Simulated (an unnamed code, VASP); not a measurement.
**I: VASP beside the unnamed code**

POSCAR

```
I
1.0
    0.0000000000      2.3656004428      3.9098401324
    2.1922454667      0.0000000000      3.9098401324
    2.1922454667      2.3656004428      0.0000000000
I
1
Direct
    0.0000000000      0.0000000000      0.0000000000
```

File INCAR.step1:

```
SYSTEM = I
PREC = Accurate ; ENCUT = 520
EDIFF = 1E-5 ; ISMEAR = -1
SIGMA = 0.05 ; LREAL = .False.
LASPH = .True. ; NELM = 100
ALGO = Normal ; ISIF = 2
LWAVE = .True. ; LCHARG = .False.
NBANDS = 10 ; GGA = PE
```

The input INCAR.step2:

```
SYSTEM = I
PREC = Accurate ; ENCUT = 520
EDIFF = 1E-6 ; ISMEAR = -1
SIGMA = 0.05 ; LREAL = .False.
LASPH = .True. ; NELM = 100
ALGO = Normal ; ISIF = 2
LWAVE = .False. ; LCHARG = .False.
GGA = PE ; LHFCALC = .True.
AEXX = 0.25 ; PRECFOCK = Normal
NBANDS = 10 ; ISTART = 1
```

KPOINTS

```
regular mesh
0
Gamma
  5 5 5
  0 0 0
```

Contents of input.yaml:

```yaml
crystal:
  lattice:
    - [0.0, 2.3656004428, 3.9098401324]
    - [2.1922454667, 0.0, 3.9098401324]
    - [2.1922454667, 2.3656004428, 0.0]
  atoms:
    - { symbol: I, position: [0.0, 0.0, 0.0] }
hamiltonian:
  xc: pbe0
  pseudopotentials: { kind: paw }
kpoints:
  mp_grid: { grid: [5, 5, 5] }
scf:
  occupations: { method: fermi_dirac, width: 0.05 }
output:
  forces: true
  stress: true
  eigenvalues: true
```

Alike in both runs: task single point; functional PBE0; k mesh 5 × 5 × 5; occupations fermi-dirac, width 0.05 eV; no spin polarisation.

```csv
,VASP,unnamed code
version,VASP 6.6.1,unnamed code
potentials or method,"VASP PAW PBE potentials, release 64 (I)",unnamed-code PAW
plane-wave cutoff (eV),520,420
valence electrons in the cell,7,17
```

The unnamed code gave:

* gap on the k mesh at the Fermi level (eV): none
* pressure (GPa): -1.0
* traceless stress, the component that is largest in VASP (GPa): 1.53

Question: Which values does VASP return?

Answer: gap on the k mesh at the Fermi level (eV): none; pressure (GPa): -1.2; traceless stress, the component that is largest in VASP (GPa): 1.65.

A gap of «none» marks a metal or a gap that the smearing closes. VASP's potentials hold 7 valence electrons a cell and the unnamed code's 17, so a difference there can come from the potentials and not from the codes.

The k mesh is coarse, so the values compare programs but aren't converged. Spin-orbit coupling is off throughout.

Cost of the runs:

|  | VASP | unnamed code |
| --- | --- | --- |
| wall time | not given | 16 s |
| run on | 1 core | 2 threads |
| processor | virtual AMD Turin | Arm Neoverse V2 |
| launch command | `mpirun -np 1 vasp_std > vasp.out` | `dft run input.yaml --threads 2 --pin off --max-ram 5632MiB --backend cpu --events-out ev --progress --plain --runs-dir out` |

Each run was timed once on a host shared with other jobs, which can slow it. A run may also have computed things that aren't shown. The unnamed code was a development build.
